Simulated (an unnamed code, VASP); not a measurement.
**Sn2Sb in VASP and in the unnamed code**

```xyz
3
Lattice="5.4445 0.0000 0.0000 -2.7222 4.7151 0.0000 0.0000 0.0000 3.2365" Properties=species:S:1:pos:R:3 pbc="T T T"
Sn    0.0000    3.1434    1.6182
Sn    2.7222    1.5717    1.6182
Sb    0.0000    0.0000    0.0000
```

Alike in both runs: functional PBE; k mesh 12 × 12 × 14; occupations gaussian, width 0.1 eV; no spin polarisation.

The unnamed code relaxed the structure, and its values are those at the end. VASP's run is a single point on that final structure, the one shown.

```csv
,VASP,unnamed code
version,VASP 6.6.1,unnamed code
potentials or method,"VASP PAW PBE potentials, release 64 (Sn_d, Sb)","scalar-relativistic, plane waves, PAW"
plane-wave cutoff (eV),520,420
valence electrons in the cell,33,43
```

The unnamed code gave:

```
gap on the k mesh at the Fermi level (eV) : none
pressure (GPa)                            : 0.0
```

Question: What did VASP give for the same quantities?

Answer: gap on the k mesh at the Fermi level (eV): none; pressure (GPa): -0.1.

A gap of «none» marks a metal or a gap that the smearing closes. With one functional, cell and mesh, what is left measures potentials, basis and numerics. VASP's potentials hold 33 valence electrons a cell and the unnamed code's 43, so a difference there can come from the potentials and not from the codes.

Spin-orbit coupling is off throughout.

Time and hardware:

- unnamed code: 133 s of wall time on 1 thread of an Arm Neoverse V1, started by `dft run input.yaml --threads 1 --pin off --max-ram 2560MiB --backend cpu --events-out ev --progress --plain --runs-dir out`.

Each time is that of a single run on a host shared with other jobs, which can slow it. The unnamed code's time covers its whole relaxation, of 7 steps. The unnamed code was a development build.
